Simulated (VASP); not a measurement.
Write the native input for VASP 6.6.1 that does the following.

```
Task                   : single point
Functional             : PBE
Potentials or basis    : VASP PAW PBE potentials, release 64 (K_sv, Se, Y_sv)
Cutoff                 : 520 eV
k mesh                 : 2 × 2 × 2
Occupations            : fermi-dirac, width 0.19 eV
Spin                   : no spin polarisation
Dipole correction      : no
Further INCAR settings : LREAL = Auto; ALGO = Normal; EDIFF = 1e-07; NBANDS = 78
```

The structure of KYSe2 lies in POSCAR:

```
KYSe2
1.0
    8.6640420000      0.0000000000      0.0000000000
    0.0000000000      8.6640420000      0.0000000000
    0.0000000000      0.0000000000      5.8849510000
K Se Y
4 8 4
Direct
   -0.0131499824     -0.0139857355     -0.0184322690
   -0.0065426737      0.4832567755     -0.0229590697
    0.5151331215     -0.0177386028     -0.0053113441
    0.5117315913      0.5211767210      0.0374589355
   -0.0029055722      0.0272904956      0.5067873972
    0.2781843624      0.2490541943     -0.0255303740
    0.0208338094      0.5131158182      0.5117701065
    0.2330593504      0.7454258647     -0.0071839171
    0.4951836568      0.0099750209      0.5405300741
    0.7500188711      0.2541589711      0.0201534388
    0.5013774171      0.4978167234      0.5402248889
    0.7418260438      0.7408522489     -0.0050241710
    0.2359067511      0.2559001907      0.4453856965
    0.2494818238      0.7619012004      0.5261360715
    0.7280223249      0.2369223279      0.4659406680
    0.7789072352      0.6884178308      0.5168586790
```

The input as run:

INCAR

```
SYSTEM = KYSe2
PREC = Accurate
ENCUT = 520
EDIFF = 1E-7
ISMEAR = -1
SIGMA = 0.19
LREAL = Auto
LASPH = .True.
NELM = 100
ALGO = Normal
ISIF = 2
LWAVE = .False.
LCHARG = .False.
GGA = PE
NBANDS = 78
```

KPOINTS

```
regular mesh
0
Gamma
  2 2 2
  0 0 0
```

Potentials or basis: VASP PAW PBE potentials, release 64 (K_sv, Se, Y_sv).

Command:

```sh
$ cat potpaw_PBE.64/K_sv/POTCAR potpaw_PBE.64/Se/POTCAR potpaw_PBE.64/Y_sv/POTCAR > POTCAR
$ mpirun -np 1 vasp_std > vasp.out
```

It gave:

- Pressure: 2.7 GPa
- Largest force: 2.224 eV/Å
- Band gap on the k mesh: 0.69 eV

Caveat: the k points lie up to 0.53 Å⁻¹ apart; the atoms stand as in a frame of molecular dynamics; semilocal functionals underestimate gaps, and a narrow one can read as zero; forces of over 1 eV/Å act on the atoms, so gaps and moduli don't describe the material at rest.

It took 4.1 min on 1 thread of AMD EPYC 9R45 96-Core Processor (Zen 5), with other jobs on the host, peak memory 0.53 GiB.
